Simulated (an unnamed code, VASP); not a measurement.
## Two plane-wave programs on Ta5W

File INCAR:

```
SYSTEM = Ta5W
ALGO     = Normal         ! electronic algorithm
DIPOL    = 0.5 0.5 0.500
EDIFF    = 1E-6           ! SCF threshold, eV
ENCUT    = 520            ! plane-wave cutoff, eV
GGA      = PS             ! functional
IDIPOL   = 3            
ISIF     = 2              ! what is computed and relaxed
ISMEAR   = -1             ! smearing method
LASPH    = .True.         ! aspherical terms in the spheres
LCHARG   = .False.        ! write CHGCAR
LDIPOL   = .True.       
LREAL    = .False.        ! projectors in reciprocal space
LWAVE    = .False.        ! write WAVECAR
NBANDS   = 44             ! bands
NELM     = 60             ! most SCF steps
PREC     = Accurate       ! precision mode
SIGMA    = 0.05           ! smearing width, eV
```

The input KPOINTS:

```
k-points
0
Gamma
  8 7 1
  0 0 0
```

POSCAR

```
Ta5W
1.0
    4.9676408003      0.0000000000      0.0000000000
    0.0000000000      5.0868250988      0.0000000000
    0.0000000000      0.0000000000     18.8681000000
Ta W
5 1
Direct
    0.3189631462      0.7500000000      0.4319942841
    0.6810368538      0.2500000000      0.4319942841
    0.1886737833      0.2500000000      0.4999999985
    0.3189631391      0.7500000000      0.5680057174
    0.6810368609      0.2500000000      0.5680057174
    0.8113262167      0.7500000000      0.4999999985
```

Input for the unnamed code:

```yaml
crystal:
  lattice:
    - [4.9676408003, 0.0, 0.0]
    - [0.0, 5.0868250988, 0.0]
    - [0.0, 0.0, 18.8681]
  atoms:
    - { symbol: Ta, position: [0.3189631462, 0.75, 0.4319942841] }
    - { symbol: Ta, position: [0.6810368538, 0.25, 0.4319942841] }
    - { symbol: W, position: [0.8113262167, 0.75, 0.4999999985] }
    - { symbol: Ta, position: [0.1886737833, 0.25, 0.4999999985] }
    - { symbol: Ta, position: [0.3189631391, 0.75, 0.5680057174] }
    - { symbol: Ta, position: [0.6810368609, 0.25, 0.5680057174] }
kpoints:
  mp_grid: { grid: [8, 7, 1] }
scf:
  occupations: { method: fermi_dirac, width: 0.05 }
hamiltonian:
  xc: pbesol
  pseudopotentials: { kind: paw }
output:
  forces: true
  stress: true
  eigenvalues: true
efield:
  axis: 3
  amplitude: 0
  dipole_correction: true
```

Alike in both runs: task single point; functional PBEsol; k mesh 8 × 7 × 1; occupations fermi-dirac, width 0.05 eV; no spin polarisation.

|  | VASP | unnamed code |
| --- | --- | --- |
| version | VASP 6.6.1 | unnamed code |
| potentials or method | VASP PAW PBE potentials, release 64 (Ta_pv, W_sv) | PAW with the unnamed code's default frozen-core files, scalar-relativistic |
| plane-wave cutoff (eV) | 520 | 420 |
| valence electrons in the cell | 69 | 79 |

VASP gave:

- rms of the force components (eV/Å): 0.215

What did the unnamed code give for the same quantities?

rms of the force components (eV/Å): 0.220.

VASP's potentials were made for PBE, not for PBEsol. With one functional, cell and mesh, what is left measures potentials, basis and numerics. VASP's potentials hold 69 valence electrons a cell and the unnamed code's 79, so a difference there can come from the potentials and not from the codes.

Spin-orbit coupling is off throughout.

Run times:

- unnamed code: 9.9 s of wall time on 2 threads of an Intel Xeon 6975P-C (Granite Rapids), started by `dft run input.yaml --threads 2 --pin off --max-ram 4096MiB --backend cpu --events-out ev --progress --plain --runs-dir out`.

Each time is that of a single run on a host shared with other jobs, which can slow it. A run may also have computed things that aren't shown. The unnamed code was a development build.
